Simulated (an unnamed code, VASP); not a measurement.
## Two plane-wave programs on SnTe

Contents of INCAR:

```
ALGO = Normal
EDIFF = 1E-6
ENCUT = 520
GGA = PE
ISIF = 2
ISMEAR = 0
LASPH = T
LCHARG = F
LREAL = F
LWAVE = F
NBANDS = 17
NELM = 80
PREC = Accurate
SIGMA = 0.03
```

File KPOINTS:

```
k-points
0
Gamma
  10 10 10
```

Contents of POSCAR:

```
SnTe
1.0
    0.0000000000      3.2597131673      3.2597131673
    3.2597131673      0.0000000000      3.2597131673
    3.2597131673      3.2597131673      0.0000000000
Sn Te
1 1
Direct
    0.0114778688     -0.0114778688     -0.0114778688
    0.4893218041      0.5106781959      0.5106781959
```

Input for the unnamed code:

```yaml
crystal:
  lattice:
    - [0.0, 3.2597131673, 3.2597131673]
    - [3.2597131673, 0.0, 3.2597131673]
    - [3.2597131673, 3.2597131673, 0.0]
  atoms:
    - { symbol: Sn, position: [0.0114778688, -0.0114778688, -0.0114778688] }
    - { symbol: Te, position: [0.4893218041, 0.5106781959, 0.5106781959] }
basis:
  ecutwfc: 420
kpoints:
  mp_grid: { grid: [10, 10, 10] }
hamiltonian:
  xc: pbe
scf:
  occupations: { method: gaussian, width: 0.03 }
output:
  forces: true
  stress: true
  eigenvalues: true
```

Change from the starting cell: mode 1 frozen in at -0.074 Å, equal normal strain along x, y and z +0.0167.

Alike in both runs: task single point; functional PBE; k mesh 10 × 10 × 10; occupations gaussian, width 0.03 eV; no spin polarisation.

|  | VASP | unnamed code |
| --- | --- | --- |
| version | VASP 6.6.1 | unnamed code |
| potentials or method | VASP PAW PBE potentials, release 64 (Sn_d, Te) | scalar-relativistic, plane waves, PAW |
| plane-wave cutoff (eV) | 520 | 420 |
| valence electrons in the cell | 20 | 30 |

The unnamed code gave:

```
gap on the k mesh at the Fermi level (eV)                     : 0.40
least direct gap on the mesh (eV)                             : 0.40
pressure (GPa)                                                : -1.6
traceless stress, the component that is largest in VASP (GPa) : 0.27
rms of the force components (eV/Å)                            : 0.027
```

**Question.** Estimate VASP's values.

**Answer.** gap on the k mesh at the Fermi level (eV): 0.40; least direct gap on the mesh (eV): 0.40; pressure (GPa): -1.7; traceless stress, the component that is largest in VASP (GPa): 0.28; rms of the force components (eV/Å): 0.025.

Atom by atom the forces differ by 0.002 eV/Å (rms over components). VASP's potentials hold 20 valence electrons a cell and the unnamed code's 30, so a difference there can come from the potentials and not from the codes.

Spin-orbit coupling is off throughout.

Cost of the runs:

- unnamed code: 16 s of wall time on 1 thread of an Arm Neoverse V1, started by `dft run input.yaml --threads 1 --pin off --max-ram 2048MiB --backend cpu --events-out ev --progress --plain --runs-dir out`.

Each time is that of a single run on a shared host, so it is rough. A run may also have computed things that aren't shown. The unnamed code was a development build.
